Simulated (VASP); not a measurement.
# Dy3Be2Se: single point with PBE

Dy3Be2Se:

```
Dy Be Se
1.0
     4.50184    0.00000    0.00000
    -2.25092    3.89870    0.00000
     0.00000    0.00000    7.91670
Dy Be Se
3 2 1
Cartesian
  0.0000 2.5991 3.9583
  2.2509 1.2996 3.9583
  0.0000 0.0000 0.0000
  0.0000 2.5991 0.0000
  2.2509 1.2996 0.0000
  0.0000 0.0000 3.9583
```

The cell was generated, and may not be a known phase.

* Program: VASP 6.6.1
* Task: single point
* Functional: PBE
* Potentials or basis: VASP PAW PBE potentials, release 64 (Dy_3, Be, Se), 4f in core
* Cutoff: 600 eV
* k mesh: 6 × 6 × 2
* Occupations: gaussian, width 0.1 eV
* Spin: no spin polarisation

```json
{"Pressure": "14.4 GPa", "Band gap on the k mesh": "zero (an odd number of electrons rules out a gap without spin polarisation)"}
```

Stress tensor (GPa, compression positive):
```
 27.35   0.00   0.00
  0.00  27.35   0.00
  0.00   0.00 -11.47
```

Levels at points of the mesh, in eV from the Fermi level:
```tsv
k point	band 15	band 16	band 17	band 18	band 19	band 20	band 21	band 22
(0.00, 0.00, 0.00)	-1.43	-1.43	-0.78	-0.28	0.16	0.16	2.18	2.18
(0.50, 0.00, 0.00)	-2.70	-1.14	-1.09	-1.04	0.73	1.05	1.35	1.41
(0.00, 0.00, 0.50)	-2.16	-1.47	-1.47	0.25	0.25	2.05	2.16	2.72
(0.50, 0.00, 0.50)	-2.64	-1.27	-1.19	-1.09	0.73	0.94	1.30	1.78
```

Wall time 35 s on 1 thread of Intel(R) Xeon(R) 6975P-C (Granite Rapids), with other jobs on the host, peak memory 0.3 GiB.

Caveat: the k points lie up to 0.40 Å⁻¹ apart, too coarse for converged energies and pressures of a metal; spin-orbit coupling is left out, which moves the levels of the heavy elements; the 4f electrons are frozen in the core, so they carry no moment and show no levels; the run has no spin polarisation. With open d or f shells a metallic result of PBE can be an artefact of self-interaction; +U or a hybrid may open a gap.
